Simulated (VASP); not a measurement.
A run of VASP 6.6.1 is set up as follows.

Contents of INCAR:

```
SYSTEM = Nb3Sn
PREC     = Accurate       ! precision mode
ENCUT    = 500            ! plane-wave cutoff, eV
EDIFF    = 1E-6           ! SCF threshold, eV
ISMEAR   = 0              ! smearing method
SIGMA    = 0.1            ! smearing width, eV
LREAL    = .False.        ! projectors in reciprocal space
LASPH    = .True.         ! aspherical terms in the spheres
NELM     = 120            ! most SCF steps
ALGO     = Normal         ! electronic algorithm
ISIF     = 2              ! what is computed and relaxed
LWAVE    = .False.        ! write WAVECAR
LCHARG   = .True.         ! write CHGCAR
GGA      = PE             ! functional
LELF     = .True.         ! ELF
LVHAR    = .True.       
NBANDS   = 63             ! bands
GGA_COMPAT= .False.
```

KPOINTS

```
regular mesh
0
Gamma
  8 8 8
  0 0 0
```

File POSCAR:

```
Nb3Sn
1.0
    5.2821000000      0.0000000000      0.0000000000
    0.0000000000      5.2821000000      0.0000000000
    0.0000000000      0.0000000000      5.2821000000
Nb Sn
6 2
Direct
    0.2500000000      0.0000000000      0.5000000000
    0.5000000000      0.7500000000      0.0000000000
    0.7500000000      0.0000000000      0.5000000000
    0.5000000000      0.2500000000      0.0000000000
    0.0000000000      0.5000000000      0.7500000000
    0.0000000000      0.5000000000      0.2500000000
    0.0000000000      0.0000000000      0.0000000000
    0.5000000000      0.5000000000      0.5000000000
```

Potentials or basis: VASP PAW PBE potentials, release 64 (Nb_sv, Sn_d).

Launch:

```bash
$ cat potpaw_PBE.64/Nb_sv/POTCAR potpaw_PBE.64/Sn_d/POTCAR > POTCAR
$ mpirun -np 1 vasp_std > vasp.out
```

Estimate the band gap on the k mesh.

zero (bands 53 and 54 overlap by 0.57 eV).

Estimate the pressure.

3.3 GPa.

Caveat: the cell stands under pressure; spin-orbit coupling is left out, which moves the levels of the heavy elements.

Cost: the PBE single point behind this (8 atoms in its input) took 7.5 min on one MPI rank of virtual AMD Turin. The host was shared with other jobs, which can slow a run.
